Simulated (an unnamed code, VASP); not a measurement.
# Al3BN2 in VASP and in the unnamed code

File INCAR:

```
PREC = Accurate ; ENCUT = 600
EDIFF = 1E-6 ; ISMEAR = 0
SIGMA = 0.1 ; LREAL = F
LASPH = T ; NELM = 60
ALGO = Normal ; ISIF = 3
LWAVE = F ; LCHARG = F
GGA = PE ; IBRION = 2
NSW = 90 ; EDIFFG = -0.04
```

KPOINTS

```
regular mesh
0
Gamma
  6 6 6
```

Contents of POSCAR:

```
Al3BN2
1.0
    5.0770984800      0.0000000000      0.0000000000
   -2.5385492400      4.3968962600      0.0000000000
    0.0000000000      0.0000000000      3.0298010100
Al B N
3 1 2
Direct
    0.5000000000      0.0000000000      0.5000000000
    0.5000000000      0.5000000000      0.5000000000
    0.0000000000      0.5000000000      0.5000000000
    0.0000000000      0.0000000000      0.0000000000
    0.3333333300      0.6666666700      0.0000000000
    0.6666666700      0.3333333300      0.0000000000
```

Input for the unnamed code:

```yaml
crystal:
  lattice:
    - [5.07709848, 0.0, 0.0]
    - [-2.53854924, 4.39689626, 0.0]
    - [0.0, 0.0, 3.02980101]
  atoms:
    - { symbol: Al, position: [0.5, 0.0, 0.5] }
    - { symbol: Al, position: [0.5, 0.5, 0.5] }
    - { symbol: Al, position: [0.0, 0.5, 0.5] }
    - { symbol: B, position: [0.0, 0.0, 0.0] }
    - { symbol: "N", position: [0.33333333, 0.66666667, 0.0] }
    - { symbol: "N", position: [0.66666667, 0.33333333, 0.0] }
basis:
  ecutwfc: 420
kpoints:
  mp_grid: { grid: [6, 6, 6] }
hamiltonian:
  xc: pbe
scf:
  occupations: { method: gaussian, width: 0.1 }
  lower_state_search: "off"
output:
  forces: true
  stress: true
  eigenvalues: true
relax:
  adjacent_minimum: "off"
  f_tol: 0.04
  max_steps: 70
  cell: { stress_tol: 0.4 }
```

Change from the starting cell: species swapped into the GdCo3B2 type (P6/mmm, No. 191).

Alike in both runs: task relaxation of cell and atoms; functional PBE; k mesh 6 × 6 × 6; occupations gaussian, width 0.1 eV; no spin polarisation.

|  | VASP | unnamed code |
| --- | --- | --- |
| version | VASP 6.6.1 | unnamed code |
| potentials or method | VASP PAW PBE potentials, release 64 (Al, B, N) | scalar-relativistic, plane waves, PAW |
| plane-wave cutoff (eV) | 600 | 420 |
| valence electrons in the cell | 22 | 22 |

|  | VASP | unnamed code | unnamed code less VASP |
| --- | --- | --- | --- |
| gap on the k mesh at the Fermi level, each at its own relaxed structure (eV) | none | none | - |
| relaxed volume (Å³/atom) | 10.65 | 10.66 | +0.014 |
| relaxed length of the cell vector where the two differ most in proportion (Å) | 5.279 | 5.283 | +0.0042 |

A gap of «none» marks a metal or a gap that the smearing closes.

How long it took:

- unnamed code: 24 s of wall time on 1 thread of an Intel Xeon at 2.7 GHz, started by `dft run input.yaml --threads 1 --pin off --max-ram 2560MiB --backend cpu --events-out ev --progress --plain --runs-dir out`.

Each time is that of a single run on a shared host, so it is rough. The unnamed code's time covers its whole relaxation, of 8 steps. The unnamed code was a development build.
